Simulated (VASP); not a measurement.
A run of VASP 6.6.1 is set up as follows.

Contents of INCAR:

```
ALGO = Normal
EDIFF = 1E-7
ENCUT = 520
GGA = PS
ISIF = 2
ISMEAR = 0
LASPH = T
LCHARG = F
LREAL = F
LWAVE = F
NBANDS = 12
NELM = 80
PREC = Accurate
SIGMA = 0.15
```

File KPOINTS:

```
k-points
0
Gamma
  16 16 16
```

Contents of POSCAR:

```
Y
1.0
    0.0000000000      2.4850000000      2.5781875000
    2.4850000000      0.0000000000      2.5781875000
    2.4850000000      2.4850000000      0.0000000000
Y
1
Direct
    0.0000000000      0.0000000000      0.0000000000
```

Potentials or basis: VASP PAW PBE potentials, release 64 (Y_sv).

Run with:

```bash
$ cat potpaw_PBE.64/Y_sv/POTCAR > POTCAR
$ mpirun -np 1 vasp_std > vasp.out
```

(1) Estimate the pressure.

(2) What does it give for the band gap on the k mesh?

Answers

(1) -1.4 GPa.

(2) zero (an odd number of electrons rules out a gap without spin polarisation).

Caveat: the cell differs from its parent crystal (strain +0.0375 x Voigt [0, 0, 1, 0, 0, 0]); the PAW data sets were made with another functional, which shifts forces and pressure a little.

Timing: the PBEsol single point behind this needed 2.1 min of wall time on one MPI rank of Intel Xeon 8481C. The host was shared, so the time is rough.
